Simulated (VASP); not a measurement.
A run of VASP 6.6.1:

The input INCAR:

```
ALGO = Normal
EDIFF = 1E-6
ENCUT = 520
GGA = PE
ISIF = 2
ISMEAR = 0
LASPH = True
LCHARG = False
LREAL = False
LWAVE = False
NBANDS = 56
NELM = 60
PREC = Accurate
SIGMA = 0.1
```

Contents of KPOINTS:

```
k-points
0
Gamma
  6 6 6
```

POSCAR

```
Ga5As2N3
1.0
   -1.7807667542      1.7807667542     12.5198476924
    1.7807667542     -1.7807667542     12.5198476924
    1.7807667542      1.7807667542    -12.5198476924
Ga As N
5 2 3
Direct
    0.9185315930      0.9185315930      0.0000000000
    0.5000000000      0.5000000000      0.0000000000
    0.0814684070      0.0814684070      0.0000000000
    0.7081467073      0.7081467073      0.0000000000
    0.2918532927      0.2918532927      0.0000000000
    0.1447978575      0.6447978575      0.5000000000
    0.3552021425      0.8552021425      0.5000000000
    0.5396455062      0.0396455062      0.5000000000
    0.7500000000      0.2500000000      0.5000000000
    0.9603544938      0.4603544938      0.5000000000
```

Potentials or basis: VASP PAW PBE potentials, release 64 (Ga_d, As, N).

Run with:

```console
$ cat potpaw_PBE.64/Ga_d/POTCAR potpaw_PBE.64/As/POTCAR potpaw_PBE.64/N/POTCAR > POTCAR
$ mpirun -np 1 vasp_std > vasp.out
```

Hardware: 1 thread of Intel Xeon 8259CL (shared host).

Question: How long does it take, and how much memory?

Answer: Run time: 87 min on 1 thread of Intel Xeon 8259CL (shared host), peak memory 1.6 GiB. Counts: scf iterations 19, k points 30.
